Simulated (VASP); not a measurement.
A run of VASP 6.6.1 is set up as follows.

The input INCAR:

```
PREC     = Accurate       # precision mode
ENCUT    = 520            # plane-wave cutoff, eV
EDIFF    = 1E-6           # SCF threshold, eV
ISMEAR   = 0              # smearing method
SIGMA    = 0.01           # smearing width, eV
LREAL    = F              # projectors in reciprocal space
LASPH    = T              # aspherical terms in the spheres
NELM     = 80             # most SCF steps
ALGO     = Normal         # electronic algorithm
ISIF     = 2              # what is computed and relaxed
LWAVE    = F              # write WAVECAR
LCHARG   = T              # write CHGCAR
GGA      = PE             # functional
LELF     = T              # ELF
LVHAR    = T            
NBANDS   = 26             # bands
```

The input KPOINTS:

```
regular mesh
0
Gamma
  10 10 10
```

POSCAR

```
Al2GaN3
1.0
   -1.4778930226      1.4778930226      6.2806374106
    1.4778930226     -1.4778930226      6.2806374106
    1.4778930226      1.4778930226     -6.2806374106
Al N Ga
2 3 1
Direct
    0.8322776003      0.8322776003      0.0000000000
    0.1677223997      0.1677223997      0.0000000000
    0.6696046422      0.6696046422      0.0000000000
    0.0000000000      0.0000000000      0.0000000000
    0.3303953578      0.3303953578      0.0000000000
    0.5000000000      0.5000000000      0.0000000000
```

Potentials or basis: VASP PAW PBE potentials, release 64 (Al, N, Ga_d).

Command:

```bash
$ cat potpaw_PBE.64/Al/POTCAR potpaw_PBE.64/N/POTCAR potpaw_PBE.64/Ga_d/POTCAR > POTCAR
$ mpirun -np 1 vasp_std > vasp.out
```

(1) What does it give for the band gap on the k mesh?

(2) What does it give for the pressure?

Results:

(1) 2.27 eV (least direct gap 3.02 eV).

(2) -6.5 GPa.

Caveat: the cell stands under tension.

Run time: the PBE single point behind this (6 atoms in its input) took 4.4 min (wall time) on one MPI rank of Intel Xeon 6975P-C (Granite Rapids). The host was shared with other jobs, which can slow a run.
